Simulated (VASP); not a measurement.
Input of a VASP 6.6.1 run:

Contents of INCAR:

```
PREC = Accurate
ENCUT = 600
EDIFF = 1E-6
ISMEAR = 0
SIGMA = 0.2
LREAL = False
LASPH = True
NELM = 120
ALGO = Normal
ISIF = 2
LWAVE = False
LCHARG = False
GGA = PE
NBANDS = 31
GGA_COMPAT = False
```

KPOINTS

```
regular mesh
0
Gamma
  5 5 3
```

File POSCAR:

```
Hf2ZrC3
1.0
    3.2635232654      0.0000000000      0.0000000000
   -1.6317616327      2.8262940536      0.0000000000
    0.0000000000      0.0000000000      8.4938763165
Zr Hf C
1 2 3
Direct
    0.0000000000      0.0000000000      0.9781496278
    0.6666666667      0.3333333333      0.6551268934
    0.6666666667      0.3333333333      0.2885819296
    0.3333333333      0.6666666667      0.1236836329
    0.3333333333      0.6666666667      0.4804509340
    0.0000000000      0.0000000000      0.4740080223
```

Potentials or basis: VASP PAW PBE potentials, release 64 (Zr_sv, Hf_pv, C).

Command:

```sh
$ cat potpaw_PBE.64/Zr_sv/POTCAR potpaw_PBE.64/Hf_pv/POTCAR potpaw_PBE.64/C/POTCAR > POTCAR
$ mpirun -np 1 vasp_std > vasp.out
```

(1) What does it give for the largest force?

(2) Estimate the band gap on the k mesh.

(3) What does it give for the pressure?

Results:

(1) 0.077 eV/Å.

(2) zero (bands 22 and 23 overlap by 0.86 eV).

(3) -0.8 GPa.

Caveat: the k points lie up to 0.44 Å⁻¹ apart, too coarse for converged energies and pressures of a metal; spin-orbit coupling is left out, which moves the levels of the heavy elements.

Time and hardware: the PBE single point behind this (6 atoms in its input) took 51 s on one MPI rank of Intel Xeon (Emerald Rapids). The host was shared with other jobs, which can slow a run.
